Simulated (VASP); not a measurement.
# B6Au (Im-3m) in VASP: further runs, part 2 of 2

VASP 6.6.1. The steps go on from the part before.

### Step 3. Relaxation of cell and atoms, PBE

This run uses another cell than the first one, of 13.10 Å³/atom.

INCAR

```
PREC = Accurate
ENCUT = 500
EDIFF = 1E-7
ISMEAR = 0
SIGMA = 0.1
LREAL = False
LASPH = True
NELM = 120
ALGO = Normal
ISIF = 3
LWAVE = False
LCHARG = False
GGA = PE
IBRION = 2
NSW = 100
EDIFFG = -0.01
GGA_COMPAT = False
NELMIN = 4
```

KPOINTS

```
regular mesh
0
Gamma
  10 10 10
```

POSCAR

```
B6Au
1.0
   -2.8410057250      2.8410057250      2.8410057250
    2.8410057250     -2.8410057250      2.8410057250
    2.8410057250      2.8410057250     -2.8410057250
B Au
6 1
Direct
    0.0000000000      0.3638153712      0.3638153712
    0.0000000000      0.6361846288      0.6361846288
    0.3638153712      0.0000000000      0.3638153712
    0.6361846288      0.0000000000      0.6361846288
    0.3638153712      0.3638153712      0.0000000000
    0.6361846288      0.6361846288      0.0000000000
    0.0000000000      0.0000000000      0.0000000000
```

Potentials or basis: VASP PAW PBE potentials, release 64 (B, Au).

The run is started by

```console
cat potpaw_PBE.64/B/POTCAR potpaw_PBE.64/Au/POTCAR > POTCAR
mpirun -np 1 vasp_std > vasp.out
```

OUTCAR:

```text
PREC = Accurate
   ENCUT = 500
   EDIFF = 1E-7
   ISMEAR = 0
   LREAL = False
   LASPH = True
   NELM = 120
   ISIF = 3
   GGA = PE
   IBRION = 2
   NSW = 100
   EDIFFG = -0.01
   NELMIN = 4

 ion  position               nearest neighbor table
   1  0.000  0.364  0.364-   2 1.55   7 2.07
   2  0.000  0.636  0.636-   1 1.55   7 2.07
   3  0.364  0.000  0.364-   4 1.55   7 2.07
   4  0.636  0.000  0.636-   3 1.55   7 2.07
   5  0.364  0.364  0.000-   6 1.55   7 2.07
   6  0.636  0.636  0.000-   5 1.55   7 2.07
   7  0.000  0.000  0.000-   1 2.07   2 2.07   3 2.07   4 2.07   5 2.07   6 2.07

  LATTYP: Found a body centered cubic cell.
 ALAT       =     5.6820114500

  Lattice vectors:

 A1 = (  -2.8410057250,   2.8410057250,   2.8410057250)
 A2 = (   2.8410057250,  -2.8410057250,   2.8410057250)
 A3 = (   2.8410057250,   2.8410057250,  -2.8410057250)

Analysis of symmetry for initial positions (statically):
=====================================================================
 Subroutine PRICEL returns:
 Original cell was already a primitive cell.

 Routine SETGRP: Setting up the symmetry group for a
 body centered cubic supercell.

 Subroutine GETGRP returns: Found 48 space group operations
 (whereof 48 operations were pure point group operations)
 out of a pool of 48 trial point group operations.

The static configuration has the point symmetry O_h .

Analysis of symmetry for dynamics (positions and initial velocities):
=====================================================================
 Subroutine PRICEL returns:
 Original cell was already a primitive cell.

 Routine SETGRP: Setting up the symmetry group for a
 body centered cubic supercell.

[... 138 lines left out ...]
   LORBIT       =      0    0 simple, 1 ext, 2 COOP (PROOUT), +10 PAW based schemes
   GGA     = PE    functional components
   LHFCALC =     F    Hartree Fock is set to
   AEXX    =    0.0000 exact exchange contribution
   IVDW    =     0    specifies the selected vdW correction
   LEPSILON=     F    determine dielectric tensor
   LRPA    =     F    only Hartree local field effects (RPA)
 conjugate gradient relaxation of ions
 non-spin polarized calculation
 Gauss-broadening in eV      SIGMA  =   0.10
  energy-cutoff  :      500.00
  volume of cell :       91.72
 maximum number of plane-waves:      2382
   NGX = 17   NGY = 17   NGZ = 17

--------------------------------------- Ionic step        1  -------------------------------------------

 number of electron      28.9999998 magnetization

 Free energy of the ion-electron system (eV)
  ---------------------------------------------------
  ext. energy  EPLUGINS =         0.00000000
  ---------------------------------------------------
  free energy    TOTEN  =       -32.30928518 eV

  energy without entropy =      -32.29965252  energy(sigma->0) =      -32.30446885

------------------------ aborting loop because EDIFF is reached ----------------------------------------

  FORCE on cell =-STRESS in cart. coord.  units (eV):
  Direction    XX          YY          ZZ          XY          YZ          ZX
  --------------------------------------------------------------------------------------
  -------------------------------------------------------------------------------------
  Total       -0.3862652     -0.3862652     -0.3862652     -0.0000000     -0.0000000      0.0000000
  in kB       -6.7471416     -6.7471416     -6.7471416     -0.0000000     -0.0000000      0.0000000
  external PRESSURE =      -6.7471416 kB  Pullay stress =       0.0000000 kB
[... 151 lines left out ...]
--------------------------------------- Ionic step        5  -------------------------------------------

 number of electron      28.9999997 magnetization

 Free energy of the ion-electron system (eV)
  ---------------------------------------------------
  ext. energy  EPLUGINS =         0.00000000
  ---------------------------------------------------
  free energy    TOTEN  =       -32.31027057 eV

  energy without entropy =      -32.30067618  energy(sigma->0) =      -32.30547338

 E-fermi :   3.7378     XC(G=0): -10.1013

 val. band max:        3.7310187261   @ k =  -0.4000   0.5000   0.2000
 cond. band min:       3.7478221571   @ k =   0.3000   0.3000   0.0000
 fundamental gap:      0.0168034310
 Fermi energy:         3.7377770164

 k-point     1 :       0.0000    0.0000    0.0000
  band No.  band energies     occupation
      1      -7.6995      2.00000
      2      -5.1024      2.00000
      3      -5.1024      2.00000
      4      -3.1657      2.00000
      5      -3.1657      2.00000
      6      -3.1657      2.00000
[... 481 lines left out ...]
      5      -3.3876      2.00000
      6      -3.3155      2.00000
[... 10 lines left out ...]
     17       5.8976      0.00000
     18       6.5817      0.00000

 [... further k-points ...]

------------------------ aborting loop because EDIFF is reached ----------------------------------------

  FORCE on cell =-STRESS in cart. coord.  units (eV):
  Direction    XX          YY          ZZ          XY          YZ          ZX
  --------------------------------------------------------------------------------------
  -------------------------------------------------------------------------------------
  Total        0.0028961      0.0028961      0.0028961     -0.0000000     -0.0000000      0.0000000
  in kB        0.0508452      0.0508452      0.0508452     -0.0000000     -0.0000000      0.0000000
  external PRESSURE =       0.0508452 kB  Pullay stress =       0.0000000 kB
[... 22 lines left out ...]
  FREE ENERGIE OF THE ION-ELECTRON SYSTEM (eV)
  ---------------------------------------------------
  free  energy   TOTEN  =       -32.3102705695 eV

  energy  without entropy=      -32.3006761822  energy(sigma->0) =      -32.30547338

 reached required accuracy - stopping structural energy minimisation
```

OSZICAR:

```text
N       E                     dE             d eps       ncg     rms          rms(c)
DAV:   1     0.104082604133E+03    0.10408E+03   -0.12599E+04  1700   0.134E+03
DAV:   2    -0.313336284844E+02   -0.13542E+03   -0.13184E+03  2110   0.239E+02
DAV:   3    -0.380829703091E+02   -0.67493E+01   -0.64487E+01  2296   0.505E+01
DAV:   4    -0.382225094111E+02   -0.13954E+00   -0.13818E+00  2052   0.708E+00
[... 39 lines left out ...]
DAV:   1    -0.323102725439E+02   -0.57657E-04   -0.15673E-03  1692   0.288E-01    0.205E-02
DAV:   2    -0.323102724700E+02    0.73920E-07   -0.45902E-05  2298   0.476E-02    0.149E-02
DAV:   3    -0.323102709347E+02    0.15353E-05   -0.22325E-06  1800   0.122E-02    0.711E-03
DAV:   4    -0.323102705978E+02    0.33692E-06   -0.16969E-06  1866   0.807E-03    0.870E-04
DAV:   5    -0.323102705695E+02    0.28298E-07   -0.21519E-07  1282   0.345E-03
   5 F= -.32310271E+02 E0= -.32305473E+02  d E =-.821827E-05
```

It took 3.8 min on 1 thread of Intel Xeon 8481C, shared host; peak memory 0.26 GiB.

What came out:

```yaml
Free_energy: -32.3103 eV
Relaxed_volume: 13.04 Å³/atom
Relaxed_cell: a = 4.912 Å, b = 4.912 Å, c = 4.912 Å, α = 109.47°, β = 109.47°, γ = 109.47°
Space_group_after_relaxing_to_0.1_Å: Im-3m (No. 229)
Energy_gained_by_relaxing: 0.1 meV/atom
Ionic_steps: 5
Pressure_after_relaxing: 0.0 GPa
Band_gap_on_the_k_mesh: zero (an odd number of electrons rules out a gap without spin polarisation)
```

The path:
| step | energy change (eV) | largest force (eV/Å) | pressure (GPa) | volume (Å³) |
| --- | --- | --- | --- | --- |
| 1 | 0.0000 | 0.0001 | -0.67 | 91.72 |
| 2 | -0.0006 | 0.0235 | 0.42 | 90.99 |
| 3 | -0.0010 | 0.0148 | 0.00 | 91.26 |
| 4 | -0.0009 | 0.0387 | 0.01 | 91.25 |
| 5 | -0.0010 | 0.0000 | 0.01 | 91.26 |

Final structure:
```
B Au
1.0
    -2.83620    2.83620    2.83620
     2.83620   -2.83620    2.83620
     2.83620    2.83620   -2.83620
B Au
6 1
Cartesian
  2.0635 0.0000 0.0000
  3.6089 0.0000 0.0000
  0.0000 2.0635 0.0000
  0.0000 3.6089 0.0000
  0.0000 0.0000 2.0635
  0.0000 0.0000 3.6089
  0.0000 0.0000 0.0000
```

Caveat: spin-orbit coupling is left out, which moves the levels of the heavy elements; an odd number of electrons without spin polarisation forces a metal; a magnetic or distorted state may lie lower.
